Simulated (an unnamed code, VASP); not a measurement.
**Two plane-wave programs on CaF2**

```
F Ca
1.0
     7.73478    0.00000    0.00000
    -3.86739    6.69852    0.00000
     0.00000    0.00000   27.71028
F Ca
24 12
Direct
  0.50000 0.50000 0.28870
  0.50000 0.00000 0.28870
  0.00000 0.50000 0.28870
  0.00000 0.00000 0.28870
  0.66667 0.33333 0.34568
  0.66667 0.83333 0.34568
  0.16667 0.33333 0.34568
  0.16667 0.83333 0.34568
  0.83333 0.66667 0.40266
  0.83333 0.16667 0.40266
  0.33333 0.66667 0.40266
  0.33333 0.16667 0.40266
  0.00200 0.50103 0.45987
  0.99945 0.99982 0.46019
  0.49917 0.50172 0.45993
  0.49920 0.99767 0.45996
  0.16621 0.83625 0.51709
  0.16645 0.33030 0.51711
  0.66912 0.83467 0.51751
  0.66457 0.33264 0.51427
  0.33166 0.66609 0.57516
  0.34428 0.17194 0.57594
  0.82835 0.65297 0.57475
  0.82875 0.17638 0.57460
  0.33333 0.16667 0.31719
  0.33333 0.66667 0.31719
  0.83333 0.16667 0.31719
  0.83333 0.66667 0.31719
  0.66636 0.33323 0.43073
  0.66761 0.83386 0.43140
  0.16633 0.33226 0.43137
  0.16633 0.83414 0.43137
  0.99938 0.49996 0.54389
  0.99914 0.99972 0.54795
  0.50079 0.49972 0.54460
  0.50099 0.00152 0.54463
```

Alike in both runs: task single point; functional PBE; dispersion D3(BJ); k mesh 3 × 3 × 1; occupations gaussian, width 0.05 eV; no spin polarisation.

```csv
,VASP,unnamed code
version,VASP 6.6.1,unnamed code
potentials or method,"VASP PAW PBE potentials, release 64 (F, Ca_sv)","scalar-relativistic, plane waves, PAW"
plane-wave cutoff (eV),520,420
valence electrons in the cell,288,288
```

```csv
,VASP,unnamed code,unnamed code less VASP
gap on the k mesh at the Fermi level (eV),6.57,6.58,+0.010
least direct gap on the mesh (eV),6.57,6.58,+0.010
rms of the force components (eV/Å),0.076,0.075,-0.0013
```

Time and hardware:

- unnamed code: 62 s of wall time on 4 threads of an Arm Neoverse V2, started by `dft run input.yaml --threads 4 --pin off --max-ram 10240MiB --backend cpu --events-out ev --progress --plain --runs-dir out`.

Each run was timed once on a shared host, so it is rough. A time includes anything else that the run computed. The unnamed code was a development build.
